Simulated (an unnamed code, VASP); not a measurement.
Two plane-wave programs on TiAl3

INCAR

```
ALGO     = Fast           # electronic algorithm
EDIFF    = 1E-6           # SCF threshold, eV
ENCUT    = 520            # plane-wave cutoff, eV
GGA      = PS             # functional
ISIF     = 2              # what is computed and relaxed
ISMEAR   = 0              # smearing method
LASPH    = T              # aspherical terms in the spheres
LCHARG   = T              # write CHGCAR
LELF     = T              # ELF
LREAL    = F              # projectors in reciprocal space
LVHAR    = T            
LWAVE    = F              # write WAVECAR
NBANDS   = 18             # bands
NELM     = 100            # most SCF steps
PREC     = Accurate       # precision mode
SIGMA    = 0.15           # smearing width, eV
```

Contents of KPOINTS:

```
k-points
0
Gamma
  12 12 12
```

Contents of POSCAR:

```
TiAl3
1.0
    3.9483448106      0.0000000000      0.0000000000
    0.0000000000      3.9483448106      0.0000000000
    0.0000000000      0.0000000000      3.9483448106
Ti Al
1 3
Direct
    0.0000000000      0.0000000000      0.0000000000
    0.4841705821      0.5000000000      0.0000000000
    0.4841705821      0.0000000000      0.5000000000
   -0.0158294179      0.5000000000      0.5000000000
```

Input for the unnamed code:

```yaml
crystal:
  lattice:
    - [3.9483448106, 0.0, 0.0]
    - [0.0, 3.9483448106, 0.0]
    - [0.0, 0.0, 3.9483448106]
  atoms:
    - { symbol: Ti, position: [0.0, 0.0, 0.0] }
    - { symbol: Al, position: [0.4841705821, 0.5, 0.0] }
    - { symbol: Al, position: [0.4841705821, 0.0, 0.5] }
    - { symbol: Al, position: [-0.0158294179, 0.5, 0.5] }
basis:
  ecutwfc: 420
kpoints:
  mp_grid: { grid: [12, 12, 12] }
hamiltonian:
  xc: pbesol
scf:
  occupations: { method: gaussian, width: 0.15 }
output:
  forces: true
  stress: true
  eigenvalues: true
```

Change from the starting cell: all Al atoms moved +0.062 Å, as atom 2 towards its neighbour atom 2 (Al) at 3.948 Å.

Alike in both runs: task single point; functional PBEsol; k mesh 12 × 12 × 12; occupations gaussian, width 0.15 eV; no spin polarisation.

```csv
,VASP,unnamed code
version,VASP 6.6.1,unnamed code
potentials or method,"VASP PAW PBE potentials, release 64 (Ti_sv, Al)","scalar-relativistic, plane waves, PAW"
plane-wave cutoff (eV),520,420
valence electrons in the cell,21,21
```

The unnamed code gave:

| Item | Value |
| --- | --- |
| gap on the k mesh at the Fermi level (eV) | none |
| pressure (GPa) | 0.2 |
| rms of the force components (eV/Å) | 0.198 |

Q: Which values does VASP return?

A: gap on the k mesh at the Fermi level (eV): none; pressure (GPa): 0.3; rms of the force components (eV/Å): 0.199.

VASP's potentials were made for PBE, not for PBEsol. Atom by atom the forces differ by 0.001 eV/Å (rms over components). A gap of «none» marks a metal or a gap that the smearing closes.

How long it took:

- unnamed code: 9.9 s of wall time on 1 thread of an Intel Xeon 6975P-C (Granite Rapids), started by `dft run input.yaml --threads 1 --pin off --max-ram 2560MiB --backend cpu --events-out ev --progress --plain --runs-dir out`.

Each run was timed once on a host shared with other jobs, which can slow it. A run may also have computed things that aren't shown. The unnamed code was a development build.
